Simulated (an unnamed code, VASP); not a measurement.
**Two plane-wave programs on CaO**

Contents of POSCAR:

```
CaO
1.0
    2.8922195955      0.0000000000      0.0000000000
    0.0000000000      2.8922195955      0.0000000000
    0.0000000000      0.0000000000      2.8922195955
Ca O
1 1
Direct
    0.0000000000      0.0000000000      0.0000000000
    0.5000000000      0.5000000000      0.5000000000
```

File INCAR.step1:

```
SYSTEM = CaO
PREC     = Accurate       ! precision mode
ENCUT    = 1480           ! plane-wave cutoff, eV
ISMEAR   = -1             ! smearing method
SIGMA    = 0.03           ! smearing width, eV
LREAL    = .False.        ! projectors in reciprocal space
LASPH    = .True.         ! aspherical terms in the spheres
NELM     = 120            ! most SCF steps
NBANDS   = 15             ! bands
GGA      = PE             ! functional
ALGO     = Normal         ! electronic algorithm
EDIFF    = 1E-5           ! SCF threshold, eV
LWAVE    = .True.         ! write WAVECAR
LCHARG   = .False.        ! write CHGCAR
GGA_COMPAT= .False.
```

The input INCAR.step2:

```
SYSTEM = CaO
PREC     = Accurate       ! precision mode
ENCUT    = 1480           ! plane-wave cutoff, eV
EDIFF    = 1E-6           ! SCF threshold, eV
ISMEAR   = -1             ! smearing method
SIGMA    = 0.03           ! smearing width, eV
LREAL    = .False.        ! projectors in reciprocal space
LASPH    = .True.         ! aspherical terms in the spheres
NELM     = 120            ! most SCF steps
ALGO     = Normal         ! electronic algorithm
ISIF     = 2              ! what is computed and relaxed
LWAVE    = .False.        ! write WAVECAR
LCHARG   = .False.        ! write CHGCAR
METAGGA  = R2SCAN         ! meta-GGA
LMIXTAU  = .True.       
LUSE_VDW = .True.       
IVDW_NL  = 2            
BPARAM   = 11.95        
CPARAM   = 0.0093       
NBANDS   = 15             ! bands
ISTART   = 1            
GGA_COMPAT= .False.
```

File KPOINTS:

```
regular mesh
0
Gamma
  10 10 10
  0 0 0
```

Input for the unnamed code:

```yaml
crystal:
  lattice:
    - [2.8922195955, 0.0, 0.0]
    - [0.0, 2.8922195955, 0.0]
    - [0.0, 0.0, 2.8922195955]
  atoms:
    - { symbol: Ca, position: [0.0, 0.0, 0.0] }
    - { symbol: O, position: [0.5, 0.5, 0.5] }
kpoints:
  mp_grid: { grid: [10, 10, 10] }
  band_path:
    path: [[0.0, 0.0, 0.0], [0.0, 0.5, 0.0], [0.5, 0.5, 0.0], [0.5, 0.5, 0.5]]
    npoints: 1
hamiltonian:
  xc: r2scan
  dispersion: rvv10
scf:
  occupations: { method: fermi_dirac, width: 0.03 }
  n_extra_bands: 4
output:
  forces: true
  stress: true
  eigenvalues: true
  write_density: true
  write_potential: true
  elf: true
  volumetric_format: npy
```

Alike in both runs: task single point; functional r2SCAN; dispersion rVV10; k mesh 10 × 10 × 10; occupations fermi-dirac, width 0.03 eV; no spin polarisation.

```csv
,VASP,unnamed code
version,VASP 6.6.1,unnamed code
potentials or method,"VASP PAW PBE potentials, release 64 (Ca_sv, O_h)","plane waves, PAW"
plane-wave cutoff (eV),1480,500
valence electrons in the cell,16,16
```

```csv
,VASP,unnamed code,unnamed code less VASP
gap on the k mesh at the Fermi level (eV),3.26,3.25,-0.006
pressure (GPa),1.1,0.0,-1.15
```

VASP's potentials were made for PBE, not for r2SCAN.

Time and hardware:

- unnamed code: 1.7 s of wall time on 2 threads of an AMD EPYC 7R13 (Zen 3), started by `dft run input.yaml --threads 2 --pin off --max-ram 20275MiB --backend cpu --events-out ev --progress --plain --runs-dir out`.

Each time is that of a single run on a host shared with other jobs, which can slow it. A time includes anything else that the run computed. The unnamed code was a development build. These times show the scale of the cost.
